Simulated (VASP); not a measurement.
**Te: single point with r2SCAN**

The system is Te.

```
CELL_PARAMETERS angstrom
3.00602 0.00000 0.00000
0.00000 3.00602 0.00000
0.00000 0.00000 3.00602
ATOMIC_POSITIONS crystal
Te 0.00000 0.00000 0.00000
```

This isn't the form of Te at room conditions, which is trigonal, of chains.

| Property | Result |
| --- | --- |
| Program | VASP 6.6.1 |
| Task | single point |
| Functional | r2SCAN |
| Potentials or basis | VASP PAW PBE potentials, release 64 (Te) |
| Cutoff | 550 eV |
| k mesh | 8 × 8 × 8 |
| Occupations | fermi-dirac, width 0.1 eV |
| Spin | no spin polarisation |

```
Pressure               : 15.1 GPa
Band gap on the k mesh : zero (bands 3 and 4 overlap by 7.43 eV)
```

Levels at points of the mesh, in eV from the Fermi level:
```csv
k point,band 1,band 2,band 3,band 4,band 5,band 6,band 7,band 8
"(0.00, 0.00, 0.00)",-15.95,1.40,1.40,1.40,6.04,6.04,8.06,19.56
"(0.50, 0.00, 0.00)",-13.45,-7.94,3.41,3.41,8.18,10.52,11.36,11.36
"(0.50, 0.50, 0.00)",-10.78,-5.92,-5.92,1.32,5.46,12.67,13.53,13.53
"(0.50, 0.50, 0.50)",-7.76,-4.02,-4.02,-4.02,4.07,4.07,4.07,6.94
```

Run time: 19 s on 1 thread of Intel(R) Xeon(R) Processor (Emerald Rapids) (shared host), peak memory 0.14 GiB.

Caveat: the cell stands under pressure; the PAW data sets were made with another functional, which shifts forces and pressure a little; spin-orbit coupling is left out, which moves the levels of the heavy elements.
